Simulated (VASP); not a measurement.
Crystal: MgSi3N2.

```
Mg Si N
1.0
     0.00000    3.35099    4.83468
     2.53501    0.00000    4.83468
     2.53501    3.35099    0.00000
Mg Si N
1 3 2
Direct
  0.00000 0.00000 0.00000
  0.29409 0.29409 0.70591
  0.70591 0.70591 0.29409
  0.50000 0.50000 0.50000
  0.00000 0.50000 0.50000
  0.50000 0.00000 0.00000
```

The cell was generated, and may not be a known phase.

Base run:

```yaml
Program: VASP 6.6.1
Functional: PBE
Potentials_or_basis: VASP PAW PBE potentials, release 64 (Mg, Si, N)
Cutoff: 520 eV
k_mesh: 6 × 6 × 6
Occupations: gaussian, width 0.1 eV
Spin: no spin polarisation
```

Its results: pressure 18.5 GPa; largest force 4.199 eV/Å.

Q: The run is repeated on the same cell with these changes: spin from no spin polarisation to collinear spin, ferromagnetic start; further incar settings from ALGO = Normal; EDIFF = 1e-07; NBANDS = 21 to ALGO = Normal; EDIFF = 1e-07; NBANDS = 25. What comes out?

A: Pressure 18.6 GPa; net moment 0.48 μB per cell; site moments Mg +0.00; Si +0.01, +0.02 (each value once); N +0.15 μB; largest force 4.214 eV/Å.

Caveats: the stress differs along the axes, from -12 to 53 GPa; forces of over 1 eV/Å act on the atoms, so gaps and moduli don't describe the material at rest; a moment this small can come from the mesh or the smearing (at least some runs).

Cost: of two timed runs behind this (PBE single point; inputs of 6 atoms), the shorter needed 58 s of wall time and the longer 1.8 min, on one MPI rank of Intel Xeon 6975P-C (Granite Rapids). Launch command: `mpirun -np 1 vasp_std > vasp.out`. The hosts were shared with other jobs, which can slow a run.
